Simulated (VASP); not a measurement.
## ZnO: single point with PBE

Crystal: ZnO.

```xyz
2
Lattice="2.6462 0.0000 0.0000 0.0000 2.6462 0.0000 0.0000 0.0000 2.6462" Properties=species:S:1:pos:R:3 pbc="T T T"
Zn    0.0000    0.0000    0.0000
O     1.3231    1.3231    1.3231
```

| Quantity | Value |
| --- | --- |
| Program | VASP 6.6.1 |
| Task | single point |
| Functional | PBE |
| Potentials or basis | VASP PAW PBE potentials, release 64 (Zn, O) |
| Cutoff | 600 eV |
| k mesh | 8 × 8 × 8 |
| Occupations | fermi-dirac, width 0.02 eV |
| Spin | no spin polarisation |
| Dipole correction | no |
| Further INCAR settings | ALGO = Normal; EDIFF = 1e-06; NBANDS = 16 |

```json
{
 "Pressure": "9.0 GPa",
 "Band gap on the k mesh": "zero (bands 9 and 10 overlap by 0.60 eV)"
}
```

Levels at points of the mesh, in eV from the Fermi level:
```
           k point  band 5  band 6  band 7  band 8  band 9  band 10  band 11  band 12  band 13  band 14
(0.00, 0.00, 0.00)   -5.40   -5.40   -1.34   -1.34   -1.34    -0.65    14.32    14.32    17.95    17.95
(0.50, 0.00, 0.00)   -6.06   -5.36   -4.55   -0.04   -0.04     5.25     6.81    16.00    16.00    17.36
(0.50, 0.50, 0.00)   -5.60   -5.19   -5.19   -5.12   -0.24     2.73    10.38    10.38    16.10    21.71
(0.50, 0.50, 0.50)   -5.10   -5.10   -1.45   -1.45   -1.45     5.50     5.50     5.50     9.87    21.29
```

Wall time 18 s on 1 thread of Oxide Virtual Turin-like Processor, on a shared host, peak memory 0.11 GiB.

Caveat: the cell stands under pressure; the structure was generated, so it needn't be the stable form of ZnO; semilocal functionals underestimate gaps, and a narrow one can read as zero.
